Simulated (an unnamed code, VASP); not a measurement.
Ca4AlO: VASP beside the unnamed code

The input INCAR:

```
SYSTEM = Ca4AlO
ALGO = Normal
EDIFF = 1E-7
EDIFFG = -0.04
ENCUT = 1340
GGA = PE
GGA_COMPAT = .FALSE.
IBRION = 2
ISIF = 3
ISMEAR = 0
LASPH = .TRUE.
LCHARG = .FALSE.
LREAL = .FALSE.
LWAVE = .FALSE.
NELM = 120
NELMIN = 4
NSW = 90
PREC = Accurate
SIGMA = 0.1
```

The input KPOINTS:

```
k-points
0
G
  3 3 4
  0 0 0
```

Contents of POSCAR:

```
Ca4AlO
1.0
    5.7836273100      0.0000000000      0.0000000000
   -2.8918136500      5.0087681800      0.0000000000
    0.0000000000      0.0000000000      4.3930206700
Ca Al O
4 1 1
Direct
    0.3333333300      0.6666666700      0.0000000000
    0.1676396500      0.3352793100      0.5000000000
    0.6647206900      0.8323603500      0.5000000000
    0.1676396500      0.8323603500      0.5000000000
    0.6666666700      0.3333333300      0.0000000000
    0.0000000000      0.0000000000      0.0000000000
```

Input for the unnamed code:

```yaml
crystal:
  lattice:
    - [5.78362731, 0.0, 0.0]
    - [-2.89181365, 5.00876818, 0.0]
    - [0.0, 0.0, 4.39302067]
  atoms:
    - { symbol: Ca, position: [0.33333333, 0.66666667, 0.0] }
    - { symbol: Ca, position: [0.16763965, 0.33527931, 0.5] }
    - { symbol: Ca, position: [0.66472069, 0.83236035, 0.5] }
    - { symbol: Ca, position: [0.16763965, 0.83236035, 0.5] }
    - { symbol: Al, position: [0.66666667, 0.33333333, 0.0] }
    - { symbol: O, position: [0.0, 0.0, 0.0] }
basis:
  ecutwfc: 420
kpoints:
  mp_grid: { grid: [3, 3, 4] }
hamiltonian:
  xc: pbe
scf:
  occupations: { method: gaussian, width: 0.1 }
  lower_state_search: "off"
output:
  forces: true
  stress: true
  eigenvalues: true
relax:
  adjacent_minimum: "off"
  f_tol: 0.04
  max_steps: 70
  cell: { stress_tol: 0.4 }
```

Change from the starting cell: species swapped into the NdAlCu4 type (P-6m2, No. 187).

Alike in both runs: task relaxation of cell and atoms; functional PBE; k mesh 3 × 3 × 4; occupations gaussian, width 0.1 eV; no spin polarisation.

|  | VASP | unnamed code |
| --- | --- | --- |
| version | VASP 6.6.1 | unnamed code |
| potentials or method | VASP PAW PBE potentials, release 64 (Ca_sv, Al, O_h) | scalar-relativistic, plane waves, PAW |
| plane-wave cutoff (eV) | 1340 | 420 |
| valence electrons in the cell | 49 | 49 |

|  | VASP | unnamed code | unnamed code less VASP |
| --- | --- | --- | --- |
| gap on the k mesh at the Fermi level, each at its own relaxed structure (eV) | none | none | - |
| relaxed volume (Å³/atom) | 34.06 | 35.98 | +1.919 |
| relaxed length of the cell vector where the two differ most in proportion (Å) | 8.419 | 8.672 | +0.2529 |

A gap of «none» marks a metal or a gap that the smearing closes. One of these differences is far larger than is usual between the two programs; its cause wasn't traced.

The k mesh is coarse, so the values compare programs but aren't converged. Noted on VASP's run: the volume moved by over 15 %.

Run times:

- unnamed code: 199 s of wall time on 1 thread of an Intel Xeon at 2.5 GHz (Skylake/Cascade Lake), started by `dft run input.yaml --threads 1 --pin off --max-ram 2560MiB --backend cpu --events-out ev --progress --plain --runs-dir out`.

Each time is that of a single run on a host shared with other jobs, which can slow it. The unnamed code's time covers its whole relaxation, of 22 steps. The unnamed code was a development build. These times show the scale of the cost.
